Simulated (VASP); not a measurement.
A run of VASP 6.6.1:

Contents of INCAR:

```
PREC     = Accurate       # precision mode
ENCUT    = 520            # plane-wave cutoff, eV
EDIFF    = 1E-8           # SCF threshold, eV
ISMEAR   = -1             # smearing method
SIGMA    = 0.01           # smearing width, eV
LREAL    = Auto         
LASPH    = T              # aspherical terms in the spheres
NELM     = 200            # most SCF steps
ALGO     = Normal         # electronic algorithm
ISIF     = 2              # what is computed and relaxed
LWAVE    = F              # write WAVECAR
LCHARG   = F              # write CHGCAR
ISPIN    = 2              # spin polarisation
MAGMOM   = 0 0 0 0 0 0 0 0 0 0 0 0 0 0 0 0 0.01 0.01 0.13 0.31 0 0.01 0 0.3 0 0.01 0 0 0 0 0 # initial moments
LORBIT   = 11             # projections on sites
NUPDOWN  = 1.0            # fixed moment
GGA      = PE             # functional
LEFG     = T            
NELECT   = 127.0        
NBANDS   = 88             # bands
GGA_COMPAT= F            
ISYM     = -1           
KPAR     = 1
```

File KPOINTS:

```
explicit points
4
Reciprocal
  0.25000000   0.25000000   0.25000000 2
  0.25000000   0.25000000   0.75000000 2
  0.25000000   0.75000000   0.25000000 2
  0.25000000   0.75000000   0.75000000 2
```

Contents of POSCAR:

```
Al15N15O
1.0
    6.2595139128      0.0000000578      0.0000000000
   -3.1297570064      5.4208980350      0.0000000000
    0.0000000000      0.0000000000     10.0348065929
Al O N
15 1 15
Direct
    0.3329489044      0.1674328947      0.2522640483
    0.3287629858      0.1712145452      0.7486265158
    0.1646386221      0.3352905058      0.9978082653
    0.3360141811      0.6666932493      0.2544204824
    0.1691601722      0.8324239610      0.4994491612
    0.3300127074      0.6653614644      0.7467072544
    0.1664139120      0.8351848322      1.0012378065
    0.8330986460      0.1641516219      0.2543819947
    0.6673700406      0.3304449817      0.4994394814
    0.8347143191      0.1700032324      0.7467638751
    0.6647801999      0.3337025371      1.0012861452
    0.8333313203      0.6669881095      0.2503624953
    0.6679116415      0.8318309061      0.5033739751
    0.8324524514      0.6676022840      0.7496320982
    0.6652682571      0.8347849115      0.9990941696
    0.3435809465      0.1566612426      0.4340190909
    0.1680885356      0.3320920350      0.1908152007
    0.3314353459      0.1682107384      0.9413034946
    0.1651022040      0.3350721551      0.7041628206
    0.3536830411      0.7002324325      0.4373866097
    0.1680071529      0.8333513313      0.1908838099
    0.3313139494      0.6719635383      0.9406679992
    0.1672761432      0.8371670773      0.6887553361
    0.7987248822      0.1454107298      0.4371142566
    0.6673001041      0.3328005908      0.1908190491
    0.8279327046      0.1687319961      0.9407675449
    0.6631253365      0.3328582824      0.6887963275
    0.8338895937      0.6660061551      0.4399942314
    0.6692348870      0.8308488427      0.1873099690
    0.8318244939      0.6682199118      0.9398842040
    0.6673576731      0.8325804392      0.6936233211
```

Potentials or basis: VASP PAW PBE potentials, release 64 (Al, O, N).

Command:

```bash
$ cat potpaw_PBE.64/Al/POTCAR potpaw_PBE.64/O/POTCAR potpaw_PBE.64/N/POTCAR > POTCAR
$ mpirun -np 4 vasp_std > vasp.out
```

Hardware: 4 MPI ranks on Intel(R) Xeon(R) 6975P-C (Granite Rapids), with other jobs on the host.

Problem. Estimate the wall time of this run.

Solution. It took 3 min on 4 MPI ranks on Intel(R) Xeon(R) 6975P-C (Granite Rapids), on a shared host, peak memory 0.27 GiB a rank. Counts: scf iterations 21, k points 4.
